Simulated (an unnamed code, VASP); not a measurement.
# One calculation of BAs, two programs

The input POSCAR:

```
BAs
1.0
    0.0000000000      2.3201115760      2.4249710624
    2.3201115760      0.0000000000      2.4249710624
    2.3201115760      2.3201115760      0.0000000000
B As
1 1
Direct
    0.0000000000      0.0000000000      0.0000000000
    0.2500000000      0.2500000000      0.2500000000
```

INCAR.step1

```
SYSTEM = BAs
PREC = Accurate
ENCUT = 520
EDIFF = 1E-5
ISMEAR = 0
SIGMA = 0.01
LREAL = .FALSE.
LASPH = .TRUE.
NELM = 100
ALGO = Normal
ISIF = 2
LWAVE = .TRUE.
NBANDS = 11
GGA = PE
```

INCAR.step2

```
SYSTEM = BAs
PREC = Accurate
ENCUT = 520
EDIFF = 1E-6
ISMEAR = 0
SIGMA = 0.01
LREAL = .FALSE.
LASPH = .TRUE.
NELM = 100
ALGO = Normal
ISIF = 2
LWAVE = .FALSE.
LCHARG = .TRUE.
GGA = PE
LHFCALC = .TRUE.
HFSCREEN = 0.2079
PRECFOCK = Normal
LELF = .TRUE.
LVHAR = .TRUE.
NBANDS = 11
ISTART = 1
```

KPOINTS

```
Automatic mesh
0
G
  6 6 6
  0 0 0
```

Input for the unnamed code:

```yaml
crystal:
  lattice:
    - [0.0, 2.320111576, 2.4249710624]
    - [2.320111576, 0.0, 2.4249710624]
    - [2.320111576, 2.320111576, 0.0]
  atoms:
    - { symbol: B, position: [0.0, 0.0, 0.0] }
    - { symbol: As, position: [0.25, 0.25, 0.25] }
kpoints:
  mp_grid: { grid: [6, 6, 6] }
  band_path:
    path:
      - [0.0, 0.0, 0.0]
      - [-0.5, -0.5, 0.0]
      - [-0.375, -0.375, 0.25]
      - [-0.375, 0.0, 0.375]
      - [0.0, 0.0, 0.5]
      - [-0.5, -0.25, 0.25]
      - [0.0, 0.401042, 0.401042]
    npoints: 1
hamiltonian:
  xc: hse06
scf:
  occupations: { method: fixed }
  n_extra_bands: 4
output:
  forces: true
  stress: true
  eigenvalues: true
```

Change from the starting cell: epitaxial_xy strain -3.0%.

Alike in both runs: task single point; functional HSE06; k mesh 6 × 6 × 6; no spin polarisation.

|  | VASP | unnamed code |
| --- | --- | --- |
| version | VASP 6.6.1 | unnamed code |
| potentials or method | VASP PAW PBE potentials, release 64 (B, As) | plane waves, PAW |
| plane-wave cutoff (eV) | 520 | 420 |
| occupations | gaussian, width 0.01 eV | fixed |
| valence electrons in the cell | 8 | 18 |

|  | VASP | unnamed code | unnamed code less VASP |
| --- | --- | --- | --- |
| gap on the k mesh at the Fermi level (eV) | 1.56 | 1.55 | -0.007 |
| pressure (GPa) | 6.2 | 6.3 | +0.06 |
| traceless stress, the component that is largest in VASP (GPa) | -7.27 | -7.27 | 0.000 |

VASP's potentials hold 8 valence electrons a cell and the unnamed code's 18, so a difference there can come from the potentials and not from the codes. The unnamed code's warnings: stress exchange threshold loose, stress scf threshold loose.

How long it took:

- unnamed code: 22 s of wall time on 1 NVIDIA H100 GPU, with 2 threads of an AMD EPYC 7R13 (Zen 3).

Each run was timed once on a host shared with other jobs, which can slow it. A time includes anything else that the run computed. The unnamed code was a development build. These times show the scale of the cost.
